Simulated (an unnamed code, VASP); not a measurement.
## Two plane-wave programs on Pt

Contents of INCAR:

```
ALGO = Normal
EDIFF = 1E-6
ENCUT = 520
GGA = CA
ISIF = 2
ISMEAR = -1
LASPH = True
LCHARG = False
LREAL = False
LWAVE = False
NBANDS = 11
NELM = 80
PREC = Accurate
SIGMA = 0.1
```

File KPOINTS:

```
k-points
0
Gamma
  15 15 15
```

File POSCAR:

```
Pt
1.0
    0.0000000000      1.9474302061      1.9474302061
    1.9474302061      0.0000000000      1.9474302061
    1.9474302061      1.9474302061      0.0000000000
Pt
1
Direct
    0.0000000000      0.0000000000      0.0000000000
```

Input for the unnamed code:

```yaml
crystal:
  lattice:
    - [0.0, 1.9474302061, 1.9474302061]
    - [1.9474302061, 0.0, 1.9474302061]
    - [1.9474302061, 1.9474302061, 0.0]
  atoms:
    - { symbol: Pt, position: [0.0, 0.0, 0.0] }
hamiltonian:
  xc: lda
  pseudopotentials:
    kind: paw
    paw:
      Pt: "pseudopotentials/Pt.paw"
basis:
  ecutwfc: 420
  fft_grid_basis: typed
kpoints:
  mp_grid: { grid: [15, 15, 15], shift: [0, 0, 0] }
magnetization:
  spin_polarized: false
scf:
  occupations: { method: fermi_dirac, width: 0.1 }
  lower_state_search: "off"
output:
  stress: true
  write_density: true
  write_potential: true
  elf: true
  volumetric_format: npy
```

Alike in both runs: task single point; functional LDA; k mesh 15 × 15 × 15; occupations fermi-dirac, width 0.1 eV; no spin polarisation.

|  | VASP | unnamed code |
| --- | --- | --- |
| version | VASP 6.6.1 | unnamed code |
| potentials or method | VASP PAW LDA potentials, release 64 (Pt), cutoff 520 eV | plane waves (420 eV) with PAW, scalar-relativistic |
| valence electrons in the cell | 10 | 18 |

The unnamed code gave:

```
pressure (GPa) : 0.2
```

Problem. Estimate VASP's values.

Solution. Pressure (GPa): 0.9.

LDA's correlation is that of Perdew and Zunger in VASP and of Perdew and Wang (1992) in the unnamed code. VASP's potentials hold 10 valence electrons a cell and the unnamed code's 18, so a difference there can come from the potentials and not from the codes.

Neither program's run includes spin-orbit coupling.

Time and hardware:

- unnamed code: 0.89 s of wall time on 2 threads of an Arm Neoverse V2, started by `dft run input.yaml --threads 2 --pin off --max-ram 5120MiB --backend cpu --events-out ev --progress --plain --runs-dir out`.

Each run was timed once on a shared host, so it is rough. A run may also have computed things that aren't shown. The unnamed code was a development build. These times show the scale of the cost.
